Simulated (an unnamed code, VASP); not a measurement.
## Two plane-wave programs on MgSe

```
CELL_PARAMETERS angstrom
0.00000 2.97354 3.09248
2.97354 0.00000 3.09248
2.97354 2.97354 0.00000
ATOMIC_POSITIONS crystal
Mg 0.00000 0.00000 0.00000
Se 0.25000 0.25000 0.25000
```

Change from the starting cell: uniaxial_z strain +4.0%.

Alike in both runs: task single point; functional PBE; k mesh 8 × 8 × 8; occupations fermi-dirac, width 0.02 eV; no spin polarisation.

|  | VASP | unnamed code |
| --- | --- | --- |
| version | VASP 6.6.1 | unnamed code |
| potentials or method | VASP PAW PBE potentials, release 64 (Mg, Se) | plane waves, PAW |
| plane-wave cutoff (eV) | 600 | 420 |
| valence electrons in the cell | 8 | 26 |

```tsv
	VASP	unnamed code	unnamed code less VASP
gap on the k mesh at the Fermi level (eV)	2.43	2.43	+0.008
pressure (GPa)	-0.7	-0.7	+0.05
traceless stress, the component that is largest in VASP (GPa)	-0.57	-0.56	+0.005
```

With one functional, cell and mesh, what is left measures potentials, basis and numerics. VASP's potentials hold 8 valence electrons a cell and the unnamed code's 26, so a difference there can come from the potentials and not from the codes.

Cost of the runs:

|  | VASP | unnamed code |
| --- | --- | --- |
| wall time | not given | 2 s |
| run on | 1 core | 2 threads |
| processor | Intel Xeon 6975P-C (Granite Rapids) | AMD EPYC 7R13 (Zen 3) |
| launch command | `mpirun -np 1 vasp_std > vasp.out` | `dft run input.yaml --threads 2 --pin off --max-ram 29491MiB --backend cpu --events-out ev --progress --plain --runs-dir out` |

Each time is that of a single run on a host shared with other jobs, which can slow it. A time includes anything else that the run computed. The unnamed code was a development build. These times show the scale of the cost.
